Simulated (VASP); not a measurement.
# NaCaSeCl (an interface model) in VASP: single point with LDA

Aim: the single point of NaCaSeCl (an interface model) with LDA.

Everything below comes from runs of VASP 6.6.1. Logs are shortened: lines on timing, memory, paths and dates and some standing lists are left out, and cuts for length are marked.

**1. The cell of the first run**

The cell holds layers of an interface, 16 atoms: a = 4.094 Å, b = 4.094 Å, c = 22.462 Å, α = 90.00°, β = 90.00°, γ = 90.00°.

**2. Single point, LDA**

The input, INCAR:

```
PREC = Accurate ; ENCUT = 400
EDIFF = 1E-6 ; ISMEAR = 0
SIGMA = 0.03 ; LREAL = F
LASPH = T ; NELM = 120
ALGO = Normal ; ISIF = 2
LWAVE = F ; LCHARG = F
GGA = CA ; NBANDS = 74
GGA_COMPAT = F
```

The input, KPOINTS:

```
Automatic mesh
0
Gamma
  6 6 2
```

The input, POSCAR:

```
NaCaSeCl
1.0
    4.0944067071      0.0000000000      0.0000000000
    0.0000000000      4.0944067071      0.0000000000
    0.0000000000      0.0000000000     22.4622411215
Na Cl Ca Se
4 4 4 4
Direct
    0.0000000000      0.0000000000     -0.0014293357
    0.5000000000      0.5000000000      0.1186988203
    1.0000000000      1.0000000000      0.2388653644
    0.5000000000      0.5000000000      0.3589935205
    0.5000000000      0.5000000000     -0.0016836689
    0.0000000000      0.0000000000      0.1186776463
    0.5000000000      0.5000000000      0.2388865385
    0.0000000000      1.0000000000      0.3592478537
    1.0000000000      1.0000000000      0.4848024201
    0.5000000000      0.5000000000      0.6139022289
    0.0000000000      0.0000000000      0.7436619559
    0.5000000000      0.5000000000      0.8727617647
    0.5000000000      0.5000000000      0.4845278664
    1.0000000000      0.0000000000      0.6139192769
    0.5000000000      0.5000000000      0.7436449078
    1.0000000000      0.0000000000      0.8730363183
```

Potentials or basis: VASP PAW LDA potentials, release 64 (Na_pv, Cl, Ca_sv, Se).

On the command line:

```console
> cat potpaw_LDA.64/Na_pv/POTCAR potpaw_LDA.64/Cl/POTCAR potpaw_LDA.64/Ca_sv/POTCAR potpaw_LDA.64/Se/POTCAR > POTCAR
> mpirun -np 1 vasp_std > vasp.out
```

OUTCAR:

```text
PREC = Accurate
   ENCUT = 400
   EDIFF = 1E-6
   ISMEAR = 0
   LREAL = F
   LASPH = T
   NELM = 120
   ISIF = 2
   GGA = CA

 ion  position               nearest neighbor table
   1  0.000  0.000  0.999-   6 2.70
   2  0.500  0.500  0.119-   7 2.70   5 2.70
   3  0.000  0.000  0.239-   6 2.70   8 2.70
   4  0.500  0.500  0.359-   7 2.70
   5  0.500  0.500  0.998-   2 2.70  12 2.82
   6  0.000  0.000  0.119-   1 2.70   3 2.70
   7  0.500  0.500  0.239-   4 2.70   2 2.70
   8  0.000  0.000  0.359-   3 2.70   9 2.82
   9  0.000  0.000  0.485-   8 2.82  13 2.90  13 2.90  13 2.90  13 2.90  14 2.90
  10  0.500  0.500  0.614-  14 2.90  14 2.90  14 2.90  14 2.90  13 2.91  15 2.91
  11  0.000  0.000  0.744-  15 2.90  15 2.90  15 2.90  15 2.90  16 2.91  14 2.91
  12  0.500  0.500  0.873-   5 2.82  16 2.90  16 2.90  16 2.90  16 2.90  15 2.90
  13  0.500  0.500  0.485-   9 2.90   9 2.90   9 2.90   9 2.90  10 2.91
  14  0.000  0.000  0.614-  10 2.90  10 2.90  10 2.90  10 2.90   9 2.90  11 2.91
  15  0.500  0.500  0.744-  11 2.90  11 2.90  11 2.90  11 2.90  12 2.90  10 2.91
  16  0.000  0.000  0.873-  12 2.90  12 2.90  12 2.90  12 2.90  11 2.91

  LATTYP: Found a simple tetragonal cell.
 ALAT       =     4.0944067071
 C/A-ratio  =     5.4860796028

  Lattice vectors:

 A1 = (   4.0944067071,   0.0000000000,   0.0000000000)
 A2 = (   0.0000000000,   4.0944067071,   0.0000000000)
 A3 = (   0.0000000000,   0.0000000000,  22.4622411215)

Analysis of symmetry for initial positions (statically):
=====================================================================
 Subroutine PRICEL returns:
 Original cell was already a primitive cell.

 Routine SETGRP: Setting up the symmetry group for a
 simple tetragonal supercell.

 Subroutine GETGRP returns: Found 16 space group operations
 (whereof  8 operations were pure point group operations)
 out of a pool of 16 trial point group operations.

The static configuration has the point symmetry C_4v.
 The point group associated with its full space group is D_4h.

Analysis of symmetry for dynamics (positions and initial velocities):
=====================================================================
 Subroutine PRICEL returns:
 Original cell was already a primitive cell.

 Routine SETGRP: Setting up the symmetry group for a
 simple tetragonal supercell.

 Subroutine GETGRP returns: Found 16 space group operations
 (whereof  8 operations were pure point group operations)
 out of a pool of 16 trial point group operations.

The dynamic configuration has the point symmetry C_4v.
 The point group associated with its full space group is D_4h.

 Subroutine INISYM returns: Found 16 space group operations
 (whereof  8 operations are pure point group operations),
 and found     1 'primitive' translations

----------------------------------------------------------------------------------------

                                     Primitive cell

  volume of cell :     376.5607

  direct lattice vectors                    reciprocal lattice vectors
     4.094406707  0.000000000  0.000000000     0.244235630  0.000000000  0.000000000
     0.000000000  4.094406707  0.000000000     0.000000000  0.244235630  0.000000000
     0.000000000  0.000000000 22.462241121     0.000000000  0.000000000  0.044519155

  length of vectors
     4.094406707  4.094406707 22.462241121     0.244235630  0.244235630  0.044519155

  position of ions in fractional coordinates (direct lattice)
     0.000000000  0.000000000  0.998570664
     0.500000000  0.500000000  0.118698820
     0.000000000  0.000000000  0.238865364
     0.500000000  0.500000000  0.358993521
     0.500000000  0.500000000  0.998316331
     0.000000000  0.000000000  0.118677646
[... 8 lines left out ...]
     0.500000000  0.500000000  0.743644908
     0.000000000  0.000000000  0.873036318

  ion indices of the primitive-cell ions
   primitive index   ion index
                 1           1
                 2           2
                 3           3
                 4           4
                 5           5
                 6           6
[... 8 lines left out ...]
                15          15
                16          16

----------------------------------------------------------------------------------------

 KPOINTS: Automatic mesh

Automatic generation of k-mesh.
 Grid dimensions read from file:
 generate k-points for:    6    6    2

 Generating k-lattice:

  Cartesian coordinates                     Fractional coordinates (reciprocal lattice)
     0.040705938  0.000000000  0.000000000     0.166666667  0.000000000  0.000000000
     0.000000000  0.040705938  0.000000000     0.000000000  0.166666667  0.000000000
     0.000000000  0.000000000  0.022259578     0.000000000  0.000000000  0.500000000

  Length of vectors
     0.040705938  0.040705938  0.022259578

  Shift w.r.t. Gamma in fractional coordinates (k-lattice)
     0.000000000  0.000000000  0.000000000

 Subroutine IBZKPT returns following result:
 ===========================================

 Found     20 irreducible k-points:

 Following reciprocal coordinates:
            Coordinates               Weight
  0.000000  0.000000  0.000000      1.000000
  0.166667  0.000000  0.000000      4.000000
  0.333333  0.000000  0.000000      4.000000
  0.500000  0.000000  0.000000      2.000000
  0.166667  0.166667  0.000000      4.000000
  0.333333  0.166667  0.000000      8.000000
[... 12 lines left out ...]
  0.500000  0.333333  0.500000      4.000000
  0.500000  0.500000  0.500000      1.000000
   k-points           NKPTS =     20   k-points in BZ     NKDIM =     20   number of bands    NBANDS=     74
   number of dos      NEDOS =    301   number of ions     NIONS =     16
   total plane-waves  NPLWV = 117600
   dimension x,y,z NGX =    28 NGY =   28 NGZ =  150
   dimension x,y,z NGXF=    56 NGYF=   56 NGZF=  300
   ions per type =               4   4   4   4
   NGX,Y,Z   is equivalent  to a cutoff of  11.37, 11.37, 11.10 a.u.
   NGXF,Y,Z  is equivalent  to a cutoff of  22.74, 22.74, 22.20 a.u.
 SYSTEM =  unknown system
   PREC   = accura    normal or accurate (medium, high low for compatibility)
   ISTART =      0    job   : 0-new  1-cont  2-samecut
   ICHARG =      2    charge: 1-file 2-atom 10-const
   ISPIN  =      1    spin polarized calculation?
   LNONCOLLINEAR =      F non collinear calculations
   LSORBIT =      F    spin-orbit coupling
   LASPH  =      T    aspherical Exc in radial PAW
   ENCUT  =  400.0 eV  29.40 Ry    5.42 a.u.   6.68  6.68 36.63*2*pi/ulx,y,z
   NELM   =    120;   NELMIN=  2; NELMDL= -5     # of ELM steps
   EDIFF  = 0.1E-05   stopping-criterion for ELM
   LREAL  =      F    real-space projection
   EDIFFG = 0.1E-04   stopping-criterion for IOM
   NSW    =      0    number of steps for IOM
   IBRION =     -1    ionic relax: 0-MD 1-quasi-New 2-CG
   NFREE  =      0    steps in history (QN), initial steepest desc. (CG)
   ISIF   =      2    stress and relaxation
   ISYM   =      2    0-nonsym 1-usesym 2-fastsym
   POTIM  = 0.5000    time-step for ionic-motion
   TEBEG  =    0.0;   TEEND  =   0.0 temperature during run
   PSTRESS=    0.0 pullay stress
   NELECT =     120.0000    total number of electrons
   NUPDOWN=      -1.0000    fix difference up-down
   EMIN   =  10.00;   EMAX   =-10.00  energy-range for DOS
   EFERMI =   0.00;   METHOD = LEGACY
   ISMEAR =     0;   SIGMA  =   0.03  broadening in eV -4-tet -1-fermi 0-gaus
   EFERMI_NEDOS =   21; number of points for ismear=-14 and -15
   IALGO  =     38    algorithm
   IMIX   =      4    mixing-type and parameters
     AMIX     =   0.40;   BMIX     =  1.00
     AMIX_MAG =   1.60;   BMIX_MAG =  1.00
  volume/ion in A,a.u.               =      23.54       158.82
  Fermi-wavevector in a.u.,A,eV,Ry     =   1.118210  2.113111 17.012653  1.250395
  Thomas-Fermi vector in A             =   2.254840
   LORBIT       =      0    0 simple, 1 ext, 2 COOP (PROOUT), +10 PAW based schemes
   GGA     = CA    functional components
   LHFCALC =     F    Hartree Fock is set to
   AEXX    =    0.0000 exact exchange contribution
   IVDW    =     0    specifies the selected vdW correction
   LEPSILON=     F    determine dielectric tensor
   LRPA    =     F    only Hartree local field effects (RPA)
 non-spin polarized calculation
 Gauss-broadening in eV      SIGMA  =   0.03
  energy-cutoff  :      400.00
  volume of cell :      376.56
 maximum number of plane-waves:      6880
 NGX is ok and might be reduce to    28
   NGX = 13   NGY = 13   NGZ = 73

 number of electron     120.0000007 magnetization

 Free energy of the ion-electron system (eV)
  ---------------------------------------------------
  ext. energy  EPLUGINS =         0.00000000
  ---------------------------------------------------
  free energy    TOTEN  =       -71.53289982 eV

  energy without entropy =      -71.53289982  energy(sigma->0) =      -71.53289982

 E-fermi :   2.3316     XC(G=0):  -9.2305

 val. band max:        2.1429128643   @ k =   0.0000   0.0000   0.0000
 cond. band min:       4.0780088955   @ k =   0.0000   0.0000   0.0000
 fundamental gap:      1.9350960312
 Fermi energy:         2.3315686938

 k-point     1 :       0.0000    0.0000    0.0000
  band No.  band energies     occupation
      1     -37.0212      2.00000
      2     -37.0212      2.00000
      3     -36.8388      2.00000
      4     -36.8321      2.00000
      5     -21.2926      2.00000
      6     -21.2837      2.00000
[... 64 lines left out ...]
     71       6.4978      0.00000
     72       6.5112      0.00000

 k-point     2 :       0.1667    0.0000    0.0000
  band No.  band energies     occupation
      1     -37.0203      2.00000
      2     -37.0203      2.00000
      3     -36.8375      2.00000
      4     -36.8317      2.00000
      5     -21.2929      2.00000
      6     -21.2887      2.00000
[... 1342 lines left out ...]
 k-point    20 :       0.5000    0.5000    0.5000
  band No.  band energies     occupation
      1     -37.0143      2.00000
      2     -37.0143      2.00000
      3     -36.8285      2.00000
      4     -36.8285      2.00000
      5     -21.2927      2.00000
      6     -21.2927      2.00000
[... 64 lines left out ...]
     71       7.3571      0.00000
     72       7.4497      0.00000
 [bands above 72 left out]

------------------------ aborting loop because EDIFF is reached ----------------------------------------

  FORCE on cell =-STRESS in cart. coord.  units (eV):
  Direction    XX          YY          ZZ          XY          YZ          ZX
  --------------------------------------------------------------------------------------
  -------------------------------------------------------------------------------------
  Total       -3.6214154     -3.6214154     -1.3620404      0.0000000      0.0000000      0.0000000
  in kB      -15.4082699    -15.4082699     -5.7951614      0.0000000      0.0000000      0.0000000
  external PRESSURE =     -12.2039004 kB  Pullay stress =       0.0000000 kB

 VOLUME and BASIS-vectors are now :
 -----------------------------------------------------------------------------
  energy-cutoff  :      400.00
  volume of cell :      376.56
      direct lattice vectors                 reciprocal lattice vectors
     4.094406707  0.000000000  0.000000000     0.244235630  0.000000000  0.000000000
     0.000000000  4.094406707  0.000000000     0.000000000  0.244235630  0.000000000
     0.000000000  0.000000000 22.462241121     0.000000000  0.000000000  0.044519155

 POSITION                                       TOTAL-FORCE (eV/Angst)
 -----------------------------------------------------------------------------------
      0.00000      0.00000     22.43014         0.000000      0.000000     -0.009315
      2.04720      2.04720      2.66624        -0.000000     -0.000000      0.002580
      0.00000      0.00000      5.36545         0.000000      0.000000     -0.002580
      2.04720      2.04720      8.06380         0.000000     -0.000000      0.009315
      2.04720      2.04720     22.42442         0.000000      0.000000      0.006098
      0.00000      0.00000      2.66577         0.000000      0.000000      0.008797
[... 8 lines left out ...]
      2.04720      2.04720     16.70393         0.000000     -0.000000     -0.009052
      0.00000      0.00000     19.61035         0.000000      0.000000      0.011499
 -----------------------------------------------------------------------------------
    total drift:                                0.000000      0.000000     -0.000284

  FREE ENERGIE OF THE ION-ELECTRON SYSTEM (eV)
  ---------------------------------------------------
  free  energy   TOTEN  =       -71.5328998211 eV

  energy  without entropy=      -71.5328998211  energy(sigma->0) =      -71.53289982
```

Wall time 5.2 min (1 thread of AMD EPYC 9R45 (Zen 5), shared host); peak memory 0.43 GiB.

What came out:

- Free energy: -71.5329 eV
- Pressure: -1.2 GPa
- Largest force: 0.011 eV/Å
- Band gap on the k mesh: 1.94 eV

Forces on the atoms (eV/Å):
```
Na   0.000  0.000 -0.009
Na   0.000  0.000  0.003
Na   0.000  0.000 -0.003
Na   0.000  0.000  0.009
Cl   0.000  0.000  0.006
Cl   0.000  0.000  0.009
Cl   0.000  0.000 -0.009
Cl   0.000  0.000 -0.006
Ca   0.000  0.000  0.002
Ca   0.000  0.000  0.004
Ca   0.000  0.000 -0.004
Ca   0.000  0.000 -0.002
Se   0.000  0.000 -0.011
Se   0.000  0.000  0.009
Se   0.000  0.000 -0.009
Se   0.000  0.000  0.011
```

Stress tensor (GPa, compression positive):
```
-1.54  0.00  0.00
 0.00 -1.54  0.00
 0.00  0.00 -0.58
```

Levels at points of the mesh, in eV from the valence-band top:
| k point | band 57 | band 58 | band 59 | band 60 | band 61 | band 62 | band 63 | band 64 |
| --- | --- | --- | --- | --- | --- | --- | --- | --- |
| (0.00, 0.00, 0.00) | -0.28 | -0.28 | 0.00 | 0.00 | 1.94 | 2.26 | 2.40 | 2.78 |
| (0.50, 0.00, 0.00) | -1.22 | -1.22 | -1.16 | -1.16 | 4.28 | 4.28 | 4.53 | 4.53 |
| (0.50, 0.50, 0.00) | -1.11 | -1.11 | -1.01 | -1.01 | 2.22 | 2.22 | 3.24 | 3.24 |
| (0.00, 0.00, 0.50) | -0.28 | -0.28 | 0.00 | 0.00 | 1.94 | 2.26 | 2.49 | 2.78 |
| (0.50, 0.00, 0.50) | -1.22 | -1.22 | -1.16 | -1.16 | 4.25 | 4.25 | 4.58 | 4.58 |
| (0.50, 0.50, 0.50) | -1.12 | -1.12 | -1.01 | -1.01 | 2.22 | 2.22 | 3.23 | 3.23 |
